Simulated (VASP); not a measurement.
# AlSi2N (Immm) in VASP: single point with PBE

Aim: the single point of AlSi2N with PBE.

All numbers are computed with VASP 6.6.1; they aren't measurements. Logs are shortened: lines on timing, memory, paths and dates and some standing lists are left out, and cuts for length are marked.

## Step 1: The cell of the first run

The typed cell holds 4 atoms: a = 4.121 Å, b = 4.121 Å, c = 4.121 Å, α = 113.63°, β = 107.44°, γ = 107.43°.

The cell was generated, and may not be a known phase.

## Step 2: Single point, PBE

The input, INCAR:

```
SYSTEM = AlSi2N
PREC = Accurate
ENCUT = 600
EDIFF = 1E-6
ISMEAR = 0
SIGMA = 0.2
LREAL = .False.
LASPH = .True.
NELM = 120
ALGO = Normal
ISIF = 2
LWAVE = .False.
LCHARG = .True.
GGA = PE
LELF = .True.
LVHAR = .True.
NBANDS = 16
GGA_COMPAT = .False.
```

The input, KPOINTS:

```
Automatic mesh
0
Gamma
  6 6 6
  0 0 0
```

The input, POSCAR:

```
AlSi2N
1.0
   -2.2554981130      2.4382540127      2.4386925723
    2.2554981130     -2.4382540127      2.4386925723
    2.2554981130      2.4382540127     -2.4386925723
Al Si N
1 2 1
Direct
    0.0000000000      0.0000000000      0.0000000000
    0.5000000000      0.7500680998      0.2500680998
    0.5000000000      0.2499319002      0.7499319002
    0.0000000000      0.5000000000      0.5000000000
```

Potentials or basis: VASP PAW PBE potentials, release 64 (Al, Si, N).

The run is started by

```console
> cat potpaw_PBE.64/Al/POTCAR potpaw_PBE.64/Si/POTCAR potpaw_PBE.64/N/POTCAR > POTCAR
> mpirun -np 1 vasp_std > vasp.out
```

OUTCAR:

```text
SYSTEM = AlSi2N
   PREC = Accurate
   ENCUT = 600
   EDIFF = 1E-6
   ISMEAR = 0
   LREAL = .False.
   LASPH = .True.
   NELM = 120
   ISIF = 2
   GGA = PE

 ion  position               nearest neighbor table
   1  0.000  0.000  0.000-   4 2.26   4 2.26   3 2.69   2 2.69   3 2.69   2 2.69   3 2.69   2 2.69
                             2 2.69   3 2.69
   2  0.500  0.750  0.250-   3 2.25   3 2.26   1 2.69   1 2.69   1 2.69   1 2.69
   3  0.500  0.250  0.750-   2 2.25   2 2.26   1 2.69   1 2.69   1 2.69   1 2.69
   4  0.000  0.500  0.500-   1 2.26   1 2.26

  LATTYP: Found a body centered orthorhombic cell.
 ALAT       =     4.5109962260
 B/A-ratio  =     1.0810268466
 C/A-ratio  =     1.0812212869

  Lattice vectors:

 A1 = (  -2.2554981130,   2.4382540127,   2.4386925723)
 A2 = (   2.2554981130,  -2.4382540127,   2.4386925723)
 A3 = (   2.2554981130,   2.4382540127,  -2.4386925723)

Analysis of symmetry for initial positions (statically):
=====================================================================
 Subroutine PRICEL returns:
 Original cell was already a primitive cell.

 Routine SETGRP: Setting up the symmetry group for a
 body centered orthorhombic supercell.

 Subroutine GETGRP returns: Found  8 space group operations
 (whereof  8 operations were pure point group operations)
 out of a pool of  8 trial point group operations.

The static configuration has the point symmetry D_2h.

Analysis of symmetry for dynamics (positions and initial velocities):
=====================================================================
 Subroutine PRICEL returns:
 Original cell was already a primitive cell.

 Routine SETGRP: Setting up the symmetry group for a
 body centered orthorhombic supercell.

 Subroutine GETGRP returns: Found  8 space group operations
 (whereof  8 operations were pure point group operations)
 out of a pool of  8 trial point group operations.

The dynamic configuration has the point symmetry D_2h.

 Subroutine INISYM returns: Found  8 space group operations
 (whereof  8 operations are pure point group operations),
 and found     1 'primitive' translations

----------------------------------------------------------------------------------------

                                     Primitive cell

  volume of cell :      53.6461

  direct lattice vectors                    reciprocal lattice vectors
    -2.255498113  2.438254013  2.438692572     0.000000000  0.205064771  0.205027893
     2.255498113 -2.438254013  2.438692572     0.221680522  0.000000000  0.205027893
     2.255498113  2.438254013 -2.438692572     0.221680522  0.205064771  0.000000000

  length of vectors
     4.120628087  4.120628087  4.120628087     0.289979305  0.301958095  0.301983136

  position of ions in fractional coordinates (direct lattice)
     0.000000000  0.000000000  0.000000000
     0.500000000  0.750068100  0.250068100
     0.500000000  0.249931900  0.749931900
     0.000000000  0.500000000  0.500000000

  ion indices of the primitive-cell ions
   primitive index   ion index
                 1           1
                 2           2
                 3           3
                 4           4

----------------------------------------------------------------------------------------

 KPOINTS: Automatic mesh

Automatic generation of k-mesh.
 Grid dimensions read from file:
 generate k-points for:    6    6    6

 Generating k-lattice:

  Cartesian coordinates                     Fractional coordinates (reciprocal lattice)
     0.000000000  0.034177462  0.034171316     0.166666667  0.000000000 -0.000000000
     0.036946754  0.000000000  0.034171316     0.000000000  0.166666667 -0.000000000
     0.036946754  0.034177462  0.000000000     0.000000000  0.000000000  0.166666667

  Length of vectors
     0.048329884  0.050326349  0.050330523

  Shift w.r.t. Gamma in fractional coordinates (k-lattice)
     0.000000000  0.000000000  0.000000000

 Subroutine IBZKPT returns following result:
 ===========================================

 Found     46 irreducible k-points:

 Following reciprocal coordinates:
            Coordinates               Weight
  0.000000  0.000000  0.000000      1.000000
  0.166667  0.000000  0.000000      4.000000
  0.333333  0.000000  0.000000      4.000000
  0.500000  0.000000 -0.000000      2.000000
 -0.000000  0.166667  0.000000      4.000000
  0.166667  0.166667  0.000000      8.000000
[... 16 lines left out ...]
 -0.166667  0.166667  0.166667      2.000000
  0.166667  0.333333  0.166667      4.000000
 [... further k-points ...]
   k-points           NKPTS =     46   k-points in BZ     NKDIM =     46   number of bands    NBANDS=     16
   number of dos      NEDOS =    301   number of ions     NIONS =      4
   total plane-waves  NPLWV =  46656
   dimension x,y,z NGX =    36 NGY =   36 NGZ =   36
   dimension x,y,z NGXF=    72 NGYF=   72 NGZF=   72
   ions per type =               1   2   1
   NGX,Y,Z   is equivalent  to a cutoff of  14.52, 14.52, 14.52 a.u.
   NGXF,Y,Z  is equivalent  to a cutoff of  29.05, 29.05, 29.05 a.u.
 SYSTEM =  AlSi2N
   PREC   = accura    normal or accurate (medium, high low for compatibility)
   ISTART =      0    job   : 0-new  1-cont  2-samecut
   ICHARG =      2    charge: 1-file 2-atom 10-const
   ISPIN  =      1    spin polarized calculation?
   LNONCOLLINEAR =      F non collinear calculations
   LSORBIT =      F    spin-orbit coupling
   LASPH  =      T    aspherical Exc in radial PAW
   ENCUT  =  600.0 eV  44.10 Ry    6.64 a.u.   8.23  8.23  8.23*2*pi/ulx,y,z
   NELM   =    120;   NELMIN=  2; NELMDL= -5     # of ELM steps
   EDIFF  = 0.1E-05   stopping-criterion for ELM
   LREAL  =      F    real-space projection
   EDIFFG = 0.1E-04   stopping-criterion for IOM
   NSW    =      0    number of steps for IOM
   IBRION =     -1    ionic relax: 0-MD 1-quasi-New 2-CG
   NFREE  =      0    steps in history (QN), initial steepest desc. (CG)
   ISIF   =      2    stress and relaxation
   ISYM   =      2    0-nonsym 1-usesym 2-fastsym
   POTIM  = 0.5000    time-step for ionic-motion
   TEBEG  =    0.0;   TEEND  =   0.0 temperature during run
   PSTRESS=    0.0 pullay stress
   NELECT =      16.0000    total number of electrons
   NUPDOWN=      -1.0000    fix difference up-down
   EMIN   =  10.00;   EMAX   =-10.00  energy-range for DOS
   EFERMI =   0.00;   METHOD = LEGACY
   ISMEAR =     0;   SIGMA  =   0.20  broadening in eV -4-tet -1-fermi 0-gaus
   EFERMI_NEDOS =   21; number of points for ismear=-14 and -15
   IALGO  =     38    algorithm
   IMIX   =      4    mixing-type and parameters
     AMIX     =   0.40;   BMIX     =  1.00
     AMIX_MAG =   1.60;   BMIX_MAG =  1.00
  volume/ion in A,a.u.               =      13.41        90.51
  Fermi-wavevector in a.u.,A,eV,Ry     =   1.093793  2.066970 16.277795  1.196384
  Thomas-Fermi vector in A             =   2.230086
   LORBIT       =      0    0 simple, 1 ext, 2 COOP (PROOUT), +10 PAW based schemes
   GGA     = PE    functional components
   LHFCALC =     F    Hartree Fock is set to
   AEXX    =    0.0000 exact exchange contribution
   IVDW    =     0    specifies the selected vdW correction
   LEPSILON=     F    determine dielectric tensor
   LRPA    =     F    only Hartree local field effects (RPA)
 non-spin polarized calculation
 Gauss-broadening in eV      SIGMA  =   0.20
  energy-cutoff  :      600.00
  volume of cell :       53.65
 maximum number of plane-waves:      1817
 NGX is ok and might be reduce to    36

 number of electron      16.0000000 magnetization

 Free energy of the ion-electron system (eV)
  ---------------------------------------------------
  ext. energy  EPLUGINS =         0.00000000
  ---------------------------------------------------
  free energy    TOTEN  =       -19.47730153 eV

  energy without entropy =      -19.44588188  energy(sigma->0) =      -19.46159170

 E-fermi :   8.2633     XC(G=0): -10.9140

 val. band max:        8.2632692930   @ k =   0.3333   0.3333   0.1667
 cond. band min:       8.2775916855   @ k =   0.5000   0.0000  -0.0000
 fundamental gap:      0.0143223925
 Fermi energy:         8.2633074805

 k-point     1 :       0.0000    0.0000    0.0000
  band No.  band energies     occupation
      1      -6.9121      2.00000
      2      -1.1410      2.00000
      3       4.3484      2.00000
      4       4.4772      2.00000
      5       4.8605      2.00000
      6       4.8610      2.00000
[... 8 lines left out ...]
     15      14.1031      0.00000
     16      16.9319      0.00000

 k-point     2 :       0.1667    0.0000    0.0000
  band No.  band energies     occupation
      1      -6.6865      2.00000
      2      -1.4936      2.00000
      3       3.7910      2.00000
      4       4.1459      2.00000
      5       4.2640      2.00000
      6       5.2769      2.00000
[... 8 lines left out ...]
     15      13.3267      0.00000
     16      17.0074      0.00000

 k-point     3 :       0.3333    0.0000    0.0000
  band No.  band energies     occupation
      1      -6.1088      2.00000
      2      -2.3483      2.00000
      3       3.1580      2.00000
      4       3.1581      2.00000
      5       3.6454      2.00000
      6       5.3402      2.00000
[... 8 lines left out ...]
     15      16.4527      0.00000
     16      17.1876      0.00000

 k-point     4 :       0.5000    0.0000   -0.0000
  band No.  band energies     occupation
      1      -5.6912      2.00000
      2      -2.9158      2.00000
      3       2.7269      2.00000
      4       2.9209      2.00000
      5       3.4425      2.00000
      6       5.0288      2.00000
[... 8 lines left out ...]
     15      15.6421      0.00000
     16      17.3118      0.00000

 k-point     5 :      -0.0000    0.1667    0.0000
  band No.  band energies     occupation
      1      -6.6720      2.00000
      2      -1.3553      2.00000
      3       2.9241      2.00000
      4       4.0591      2.00000
      5       4.5613      2.00000
      6       5.3252      2.00000
[... 8 lines left out ...]
     15      14.5605      0.00000
     16      15.5427      0.00000

 k-point     6 :       0.1667    0.1667    0.0000
  band No.  band energies     occupation
      1      -6.2719      2.00000
      2      -1.8671      2.00000
      3       1.9805      2.00000
      4       3.1936      2.00000
      5       4.3418      2.00000
      6       5.7265      2.00000
[... 8 lines left out ...]
     15      14.8742      0.00000
     16      16.1245      0.00000
[... 267 lines left out ...]
 k-point    21 :       0.1667    0.1667    0.1667
  band No.  band energies     occupation
      1      -5.8075      2.00000
      2      -1.9485      2.00000
      3       0.3857      2.00000
      4       1.5645      2.00000
      5       5.6746      2.00000
      6       6.3734      2.00000
[... 8 lines left out ...]
     15      14.9188      0.00000
     16      16.8304      0.00000

 k-point    22 :       0.3333    0.1667    0.1667
  band No.  band energies     occupation
      1      -5.5424      2.00000
      2      -2.1464      2.00000
      3       0.1076      2.00000
      4       0.8646      2.00000
      5       6.0955      2.00000
      6       7.0137      2.00000
[... 8 lines left out ...]
     15      15.4537      0.00000
     16      17.4263      0.00000

 k-point    23 :      -0.1667    0.1667    0.1667
  band No.  band energies     occupation
      1      -6.4229      2.00000
      2      -1.3349      2.00000
      3       1.8062      2.00000
      4       4.2260      2.00000
      5       4.2272      2.00000
      6       4.4353      2.00000
[... 8 lines left out ...]
     15      15.7233      0.00000
     16      15.7300      0.00000

 k-point    24 :       0.1667    0.3333    0.1667
  band No.  band energies     occupation
      1      -5.5430      2.00000
      2      -1.4676      2.00000
      3      -0.9548      2.00000
      4       1.0844      2.00000
      5       5.8830      2.00000
      6       7.0785      2.00000
[... 8 lines left out ...]
     15      15.1091      0.00000
     16      16.5804      0.00000

 [... further k-points ...]

------------------------ aborting loop because EDIFF is reached ----------------------------------------

  FORCE on cell =-STRESS in cart. coord.  units (eV):
  Direction    XX          YY          ZZ          XY          YZ          ZX
  --------------------------------------------------------------------------------------
  -------------------------------------------------------------------------------------
  Total       -0.0762942     -0.0699074     -0.0926712      0.0000000      0.0000000      0.0000000
  in kB       -2.2785761     -2.0878305     -2.7676860      0.0000000      0.0000000      0.0000000
  external PRESSURE =      -2.3780309 kB  Pullay stress =       0.0000000 kB

 VOLUME and BASIS-vectors are now :
 -----------------------------------------------------------------------------
  energy-cutoff  :      600.00
  volume of cell :       53.65
      direct lattice vectors                 reciprocal lattice vectors
    -2.255498113  2.438254013  2.438692572     0.000000000  0.205064771  0.205027893
     2.255498113 -2.438254013  2.438692572     0.221680522  0.000000000  0.205027893
     2.255498113  2.438254013 -2.438692572     0.221680522  0.205064771  0.000000000

 POSITION                                       TOTAL-FORCE (eV/Angst)
 -----------------------------------------------------------------------------------
      0.00000      0.00000      0.00000        -0.000000      0.000000      0.000000
      1.12806      0.00000      2.43869        -0.014711      0.000000      0.000000
      1.12744      2.43825      0.00000         0.014711     -0.000000      0.000000
      2.25550      0.00000      0.00000        -0.000000     -0.000000      0.000000
 -----------------------------------------------------------------------------------
    total drift:                                0.000000      0.000000     -0.000000

  FREE ENERGIE OF THE ION-ELECTRON SYSTEM (eV)
  ---------------------------------------------------
  free  energy   TOTEN  =       -19.4773015310 eV

  energy  without entropy=      -19.4458818761  energy(sigma->0) =      -19.46159170
```

Run time: 77 s. Hardware: 1 thread of Intel Xeon 8481C, shared host; peak memory 0.22 GiB.

Results:

```
Free energy            : -19.4773 eV
Pressure               : -0.2 GPa
Largest force          : 0.015 eV/Å
Band gap on the k mesh : zero (bands 8 and 9 overlap by 1.47 eV)
```

Forces in eV/Å, atoms in the order of the input:
```
Al   0.000  0.000  0.000
Si  -0.015  0.000  0.000
Si   0.015  0.000  0.000
N    0.000  0.000  0.000
```

Levels at points of the mesh, in eV from the Fermi level:
```tsv
k point	band 4	band 5	band 6	band 7	band 8	band 9	band 10	band 11	band 12	band 13
(0.00, 0.00, 0.00)	-3.79	-3.40	-3.40	-1.09	-0.54	-0.54	0.56	0.56	0.83	2.22
(0.50, 0.00, 0.00)	-5.34	-4.82	-3.23	-1.49	-0.69	0.01	2.04	3.62	4.38	5.77
(0.00, 0.50, 0.00)	-5.22	-4.35	-3.17	-1.17	0.10	0.11	3.52	3.62	3.89	5.06
(0.50, 0.50, 0.00)	-5.22	-4.35	-3.16	-1.17	0.10	0.11	3.52	3.62	3.90	5.06
(0.50, 0.50, 0.50)	-6.66	-6.66	-6.36	0.47	0.89	0.89	1.10	4.42	4.42	8.25
```
